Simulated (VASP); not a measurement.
# TaN in VASP: a series of runs, part 3 of 4

VASP 6.6.1.

## (5) Electric field gradients, PBE (11.96 Å³/atom)

This run uses another cell than the first one, of 11.96 Å³/atom.

Input file INCAR:

```
ALGO = Normal ; EDIFF = 1E-8
ENCUT = 520 ; GGA = PE
ISIF = 2 ; ISMEAR = -1
LASPH = True ; LCHARG = False
LEFG = True ; LREAL = False
LWAVE = False ; NBANDS = 33
NELM = 80 ; PREC = Accurate
SIGMA = 0.03
```

Input file KPOINTS:

```
k-points
0
Gamma
  5 5 8
```

Input file POSCAR:

```
TaN
1.0
    5.2866917255      0.0000000000      0.0000000000
   -2.6433458627      4.5784093362      0.0000000000
    0.0000000000      0.0000000000      2.9650340876
Ta N
3 3
Direct
    0.0000000000      0.0000000000      0.0000000000
    0.3333333333      0.6666666667      0.5000000000
    0.6666666667      0.3333333333      0.5000000000
    0.5000000000      0.0000000000      0.0000000000
    0.5000000000      0.5000000000      0.0000000000
    0.0000000000      0.5000000000      0.0000000000
```

Potentials or basis: VASP PAW PBE potentials, release 64 (Ta_pv, N).

Command:

```console
$ cat potpaw_PBE.64/Ta_pv/POTCAR potpaw_PBE.64/N/POTCAR > POTCAR
$ mpirun -np 1 vasp_std > vasp.out
```

OUTCAR:

```text
EDIFF = 1E-8
   ENCUT = 520
   GGA = PE
   ISIF = 2
   ISMEAR = -1
   LASPH = True
   LREAL = False
   NELM = 80
   PREC = Accurate

 ion  position               nearest neighbor table
   1  0.000  0.000  0.000-   6 2.64   6 2.64   5 2.64   5 2.64   4 2.64   4 2.64   3 3.39   3 3.39
                             2 3.39   2 3.39   2 3.39   3 3.39   2 3.39   3 3.39   2 3.39   3 3.39
   2  0.333  0.667  0.500-   4 2.13   4 2.13   6 2.13   6 2.13   5 2.13   5 2.13   3 3.05   3 3.05
                             3 3.05   1 3.39   1 3.39   1 3.39   1 3.39   1 3.39   1 3.39
   3  0.667  0.333  0.500-   4 2.13   4 2.13   6 2.13   6 2.13   5 2.13   5 2.13   2 3.05   2 3.05
                             2 3.05   1 3.39   1 3.39   1 3.39   1 3.39   1 3.39   1 3.39
   4  0.500  0.000  0.000-   2 2.13   3 2.13   2 2.13   3 2.13   1 2.64   1 2.64
   5  0.500  0.500  0.000-   2 2.13   3 2.13   2 2.13   3 2.13   1 2.64   1 2.64
[... 1113 lines left out ...]

 Electric field gradients after diagonalization (V/A^2)
 (convention: |V_zz| > |V_xx| > |V_yy|)
----------------------------------------------------------------------
 ion       V_xx      V_yy      V_zz     asymmetry (V_yy - V_xx)/ V_zz
----------------------------------------------------------------------
   1     167.963   167.961  -335.924       0.000
   2     166.129   166.128  -332.256       0.000
   3     166.129   166.128  -332.256       0.000
   4     -26.948    -3.331    30.280       0.780
   5     -26.947    -3.332    30.279       0.780
   6     -26.948    -3.331    30.280       0.780
----------------------------------------------------------------------

           NMR quadrupolar parameters

 Cq : quadrupolar parameter    Cq=e*Q*V_zz/h
 eta: asymmetry parameters     (V_yy - V_xx)/ V_zz
 Q  : nuclear electric quadrupole moment in mb (millibarn)
----------------------------------------------------------------------
 ion       Cq(MHz)       eta       Q (mb)
----------------------------------------------------------------------
   1      -0.812       0.000       1.000
   2      -0.803       0.000       1.000
   3      -0.803       0.000       1.000
   4       0.073       0.780       1.000
   5       0.073       0.780       1.000
   6       0.073       0.780       1.000
----------------------------------------------------------------------
```

OSZICAR:

```text
N       E                     dE             d eps       ncg     rms          rms(c)
DAV:   1     0.447456940454E+03    0.44746E+03   -0.25717E+04  1650   0.150E+03
DAV:   2    -0.458263980004E+02   -0.49328E+03   -0.47211E+03  1904   0.447E+02
DAV:   3    -0.750184762256E+02   -0.29192E+02   -0.28619E+02  2001   0.104E+02
DAV:   4    -0.756752373069E+02   -0.65676E+00   -0.64843E+00  2139   0.148E+01
DAV:   5    -0.756891574539E+02   -0.13920E-01   -0.13903E-01  2068   0.175E+00    0.414E+01
DAV:   6    -0.654223293622E+02    0.10267E+02   -0.51722E+01  2092   0.385E+01    0.175E+01
DAV:   7    -0.649739814850E+02    0.44835E+00   -0.42712E+00  2136   0.139E+01    0.104E+01
DAV:   8    -0.648151309780E+02    0.15885E+00   -0.77072E-01  2078   0.506E+00    0.411E+00
DAV:   9    -0.647726163318E+02    0.42515E-01   -0.11362E-01  2045   0.296E+00    0.503E-01
DAV:  10    -0.647711667792E+02    0.14496E-02   -0.20851E-02  2088   0.749E-01    0.232E-01
DAV:  11    -0.647708901925E+02    0.27659E-03   -0.29138E-03  2097   0.339E-01    0.526E-02
DAV:  12    -0.647708650381E+02    0.25154E-04   -0.24303E-04  2104   0.101E-01    0.221E-02
DAV:  13    -0.647708640434E+02    0.99474E-06   -0.11983E-05  2050   0.239E-02    0.477E-03
DAV:  14    -0.647708643137E+02   -0.27029E-06   -0.13221E-06  2155   0.655E-03    0.252E-03
DAV:  15    -0.647708641496E+02    0.16406E-06   -0.42584E-07  2129   0.388E-03    0.354E-04
DAV:  16    -0.647708641423E+02    0.72910E-08   -0.19235E-08  1601   0.833E-04
   1 F= -.64770864E+02 E0= -.64769716E+02  d E =-.229652E-02
```

stdout:

```text
POSCAR found type information on POSCAR TaN
 POSCAR found :  2 types and       6 ions
 scaLAPACK will be used
 LDA part: xc-table for (Slater+PW92), standard interpolation
 POSCAR, INCAR and KPOINTS ok, starting setup
 FFT: planning ... GRIDC
 FFT: planning ... GRID_SOFT
 FFT: planning ... GRID
 WAVECAR not read
 entering main loop
ion   1

ion   2

ion   3

ion   4

ion   5

ion   6
```

Wall time 64 s (1 thread of Intel Xeon Platinum 8259CL at 2.50GHz (Skylake/Cascade Lake), shared host); peak memory 0.21 GiB.

Results:

```yaml
Free_energy: -64.7709 eV
Pressure: -6.8 GPa
Band_gap_on_the_k_mesh: zero (bands 24 and 25 overlap by 1.94 eV)
Largest_electric_field_gradient_by_atom: Ta -335.9, -332.3 (each value once); N +30.3 V/Å²
```

Stress tensor (GPa, compression positive):
```
 -5.09   0.00   0.00
  0.00  -5.09   0.00
  0.00   0.00 -10.21
```

Levels at points of the mesh, in eV from the Fermi level:
| k point | band 20 | band 21 | band 22 | band 23 | band 24 | band 25 | band 26 | band 27 | band 28 | band 29 |
| --- | --- | --- | --- | --- | --- | --- | --- | --- | --- | --- |
| (0.00, 0.00, 0.00) | -2.91 | -2.91 | -2.33 | -1.94 | -1.13 | -1.13 | 0.77 | 0.77 | 1.09 | 1.94 |
| (0.00, 0.00, 0.50) | -3.47 | -2.95 | -2.95 | -1.80 | 0.80 | 0.80 | 1.33 | 1.57 | 2.32 | 2.32 |

Electric field gradients, principal values (V/Å²):
| atom | least | middle | greatest (by size) |
| --- | --- | --- | --- |
| 1 Ta | 167.961 | 167.963 | -335.924 |
| 2 Ta | 166.128 | 166.129 | -332.256 |
| 3 Ta | 166.128 | 166.129 | -332.256 |
| 4 N | -3.331 | -26.948 | 30.280 |
| 5 N | -3.332 | -26.947 | 30.279 |
| 6 N | -3.331 | -26.948 | 30.280 |

Caveat: the stress differs along the axes, from -10 to -5 GPa; without QUAD_EFG the Cq values of the log hold for a quadrupole moment of 1 mb, not for the nuclei; spin-orbit coupling is left out, which moves the levels of the heavy elements.

## (6) Electric field gradients, PBE (11.96 Å³/atom)

This run uses another cell than the first one, of 11.96 Å³/atom.

Input file INCAR:

```
SYSTEM = TaN
PREC     = Accurate       ! precision mode
ENCUT    = 520            ! plane-wave cutoff, eV
EDIFF    = 1E-8           ! SCF threshold, eV
ISMEAR   = -1             ! smearing method
SIGMA    = 0.03           ! smearing width, eV
LREAL    = .False.        ! projectors in reciprocal space
LASPH    = .True.         ! aspherical terms in the spheres
NELM     = 80             ! most SCF steps
ALGO     = Normal         ! electronic algorithm
ISIF     = 2              ! what is computed and relaxed
LWAVE    = .False.        ! write WAVECAR
LCHARG   = .False.        ! write CHGCAR
GGA      = PE             ! functional
LEFG     = .True.       
NBANDS   = 33             ! bands
```

Input file KPOINTS:

```
Automatic mesh
0
Gamma
  5 5 8
  0 0 0
```

POSCAR is that of step 5.

Potentials or basis: VASP PAW PBE potentials, release 64 (Ta_pv, N).

Command:

```console
$ cat potpaw_PBE.64/Ta_pv/POTCAR potpaw_PBE.64/N/POTCAR > POTCAR
$ mpirun -np 1 vasp_std > vasp.out
```

OUTCAR:

```text
SYSTEM = TaN
   PREC = Accurate
   ENCUT = 520
   EDIFF = 1E-8
   ISMEAR = -1
   LREAL = .False.
   LASPH = .True.
   NELM = 80
   ISIF = 2
   GGA = PE

 ion  position               nearest neighbor table
   1  0.000  0.000  0.000-   6 2.64   6 2.64   5 2.64   5 2.64   4 2.64   4 2.64   3 3.39   3 3.39
                             2 3.39   2 3.39   2 3.39   3 3.39   2 3.39   3 3.39   2 3.39   3 3.39
   2  0.333  0.667  0.500-   4 2.13   4 2.13   6 2.13   6 2.13   5 2.13   5 2.13   3 3.05   3 3.05
                             3 3.05   1 3.39   1 3.39   1 3.39   1 3.39   1 3.39   1 3.39
   3  0.667  0.333  0.500-   4 2.13   4 2.13   6 2.13   6 2.13   5 2.13   5 2.13   2 3.05   2 3.05
                             2 3.05   1 3.39   1 3.39   1 3.39   1 3.39   1 3.39   1 3.39
   4  0.500  0.000  0.000-   2 2.13   3 2.13   2 2.13   3 2.13   1 2.64   1 2.64
   5  0.500  0.500  0.000-   2 2.13   3 2.13   2 2.13   3 2.13   1 2.64   1 2.64
   6  0.000  0.500  0.000-   2 2.13   3 2.13   2 2.13   3 2.13   1 2.64   1 2.64

  LATTYP: Found a hexagonal cell.
 ALAT       =     5.2866917255
 C/A-ratio  =     0.5608486822

  Lattice vectors:

 A1 = (   5.2866917255,   0.0000000000,   0.0000000000)
 A2 = (  -2.6433458627,   4.5784093362,   0.0000000000)
 A3 = (   0.0000000000,   0.0000000000,   2.9650340876)

Analysis of symmetry for initial positions (statically):
[... 1084 lines left out ...]
  ---------------------------------------------------
  free  energy   TOTEN  =       -64.7708641423 eV

  energy  without entropy=      -64.7685676186  energy(sigma->0) =      -64.76971588

 Electric field gradients (V/A^2)
---------------------------------------------------------------------
 ion       V_xx      V_yy      V_zz      V_xy      V_xz      V_yz
---------------------------------------------------------------------
   1     167.961   167.962  -335.924     0.001     0.000     0.000
   2     166.128   166.128  -332.256     0.000     0.000    -0.000
   3     166.128   166.128  -332.256     0.000     0.000     0.000
   4      30.280   -26.948    -3.331    -0.002     0.000     0.000
   5     -12.640    15.972    -3.332    24.779     0.000    -0.000
   6     -12.640    15.971    -3.331   -24.781    -0.000    -0.000
---------------------------------------------------------------------

 Electric field gradients after diagonalization (V/A^2)
 (convention: |V_zz| > |V_xx| > |V_yy|)
----------------------------------------------------------------------
 ion       V_xx      V_yy      V_zz     asymmetry (V_yy - V_xx)/ V_zz
----------------------------------------------------------------------
   1     167.963   167.961  -335.924       0.000
   2     166.129   166.128  -332.256       0.000
   3     166.129   166.128  -332.256       0.000
   4     -26.948    -3.331    30.280       0.780
   5     -26.947    -3.332    30.279       0.780
   6     -26.948    -3.331    30.280       0.780
----------------------------------------------------------------------

           NMR quadrupolar parameters

 Cq : quadrupolar parameter    Cq=e*Q*V_zz/h
 eta: asymmetry parameters     (V_yy - V_xx)/ V_zz
 Q  : nuclear electric quadrupole moment in mb (millibarn)
----------------------------------------------------------------------
 ion       Cq(MHz)       eta       Q (mb)
----------------------------------------------------------------------
   1      -0.812       0.000       1.000
   2      -0.803       0.000       1.000
   3      -0.803       0.000       1.000
   4       0.073       0.780       1.000
   5       0.073       0.780       1.000
   6       0.073       0.780       1.000
----------------------------------------------------------------------
```

OSZICAR:

```text
N       E                     dE             d eps       ncg     rms          rms(c)
DAV:   1     0.447456940454E+03    0.44746E+03   -0.25717E+04  1650   0.150E+03
DAV:   2    -0.458263980004E+02   -0.49328E+03   -0.47211E+03  1904   0.447E+02
DAV:   3    -0.750184762256E+02   -0.29192E+02   -0.28619E+02  2001   0.104E+02
DAV:   4    -0.756752373069E+02   -0.65676E+00   -0.64843E+00  2139   0.148E+01
DAV:   5    -0.756891574539E+02   -0.13920E-01   -0.13903E-01  2068   0.175E+00    0.414E+01
DAV:   6    -0.654223293622E+02    0.10267E+02   -0.51722E+01  2092   0.385E+01    0.175E+01
DAV:   7    -0.649739814850E+02    0.44835E+00   -0.42712E+00  2136   0.139E+01    0.104E+01
DAV:   8    -0.648151309780E+02    0.15885E+00   -0.77072E-01  2078   0.506E+00    0.411E+00
DAV:   9    -0.647726163318E+02    0.42515E-01   -0.11362E-01  2045   0.296E+00    0.503E-01
DAV:  10    -0.647711667792E+02    0.14496E-02   -0.20851E-02  2088   0.749E-01    0.232E-01
DAV:  11    -0.647708901925E+02    0.27659E-03   -0.29138E-03  2097   0.339E-01    0.526E-02
DAV:  12    -0.647708650381E+02    0.25154E-04   -0.24303E-04  2104   0.101E-01    0.221E-02
DAV:  13    -0.647708640434E+02    0.99474E-06   -0.11983E-05  2050   0.239E-02    0.477E-03
DAV:  14    -0.647708643137E+02   -0.27029E-06   -0.13221E-06  2155   0.655E-03    0.252E-03
DAV:  15    -0.647708641496E+02    0.16406E-06   -0.42584E-07  2129   0.388E-03    0.354E-04
DAV:  16    -0.647708641423E+02    0.72910E-08   -0.19235E-08  1601   0.833E-04
   1 F= -.64770864E+02 E0= -.64769716E+02  d E =-.229652E-02
```

stdout:

```text
POSCAR found type information on POSCAR TaN
 POSCAR found :  2 types and       6 ions
 scaLAPACK will be used
 LDA part: xc-table for (Slater+PW92), standard interpolation
 POSCAR, INCAR and KPOINTS ok, starting setup
 FFT: planning ... GRIDC
 FFT: planning ... GRID_SOFT
 FFT: planning ... GRID
 WAVECAR not read
 entering main loop
ion   1

ion   2

ion   3

ion   4

ion   5

ion   6
```

Wall time 62 s (1 thread of Intel Xeon Platinum 8259CL at 2.50GHz (Skylake/Cascade Lake), shared host); peak memory 0.21 GiB.

Results:

| Quantity | Value |
| --- | --- |
| Free energy | -64.7709 eV |
| Pressure | -6.8 GPa |
| Band gap on the k mesh | zero (bands 24 and 25 overlap by 1.94 eV) |
| Largest electric field gradient by atom | Ta -335.9, -332.3 (each value once); N +30.3 V/Å² |

Levels at points of the mesh, in eV from the Fermi level:
| k point | band 22 | band 23 | band 24 | band 25 | band 26 | band 27 |
| --- | --- | --- | --- | --- | --- | --- |
| (0.00, 0.00, 0.00) | -2.33 | -1.94 | -1.13 | -1.13 | 0.77 | 0.77 |
| (0.00, 0.00, 0.50) | -2.95 | -1.80 | 0.80 | 0.80 | 1.33 | 1.57 |

Electric field gradients, principal values (V/Å²):
```csv
atom,least,middle,greatest (by size)
1 Ta,167.961,167.963,-335.924
2 Ta,166.128,166.129,-332.256
3 Ta,166.128,166.129,-332.256
4 N,-3.331,-26.948,30.280
5 N,-3.332,-26.947,30.279
6 N,-3.331,-26.948,30.280
```

Caveat: the stress differs along the axes, from -10 to -5 GPa; without QUAD_EFG the Cq values of the log hold for a quadrupole moment of 1 mb, not for the nuclei; spin-orbit coupling is left out, which moves the levels of the heavy elements.

[end of part 3 of 4]
